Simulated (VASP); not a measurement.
Here is a VASP 6.6.1 calculation.

INCAR

```
SYSTEM = CdS
ALGO = Normal
EDIFF = 1E-8
ENCUT = 600
GGA = PE
IBRION = 6
ISIF = 3
ISMEAR = 0
LASPH = .True.
LCHARG = .False.
LREAL = .False.
LWAVE = .False.
NBANDS = 16
NELM = 80
NFREE = 2
NSW = 1
POTIM = 0.015
PREC = Accurate
SIGMA = 0.01
```

KPOINTS

```
k-points
0
Gamma
  5 5 4
  0 0 0
```

File POSCAR:

```
CdS
1.0
    4.2611695877      0.0000000000      0.0000000000
   -2.1305847939      3.6902811128      0.0000000000
    0.0000000000      0.0000000000      5.8041729400
Cd S
1 1
Direct
    0.0000000000      0.0000000000      0.4426919200
    0.6666666667      0.3333333333      0.4343080800
```

Potentials or basis: VASP PAW PBE potentials, release 64 (Cd, S).

Launch:

```console
$ cat potpaw_PBE.64/Cd/POTCAR potpaw_PBE.64/S/POTCAR > POTCAR
$ mpirun -np 1 vasp_std > vasp.out
```

Q: What does it give for the Voigt bulk modulus?

A: 25 GPa.

Q: Predict the highest phonon frequency at Γ, LO-TO splitting left out.

A: 288 cm⁻¹.

Phonon frequencies in cm⁻¹ (negative: imaginary):
```
              q point       frequencies
(0.000, 0.000, 0.000)  0 0 0 22 288 288
```

Caveat: the elastic tensor has a negative eigenvalue, so either the cell is unstable as it stands or the mesh is too thin.

Cost: the PBE elastic-constant run behind this (2 atoms in its input) took 24 min of wall time on one MPI rank of Intel Xeon 8259CL. The host was shared with other jobs.
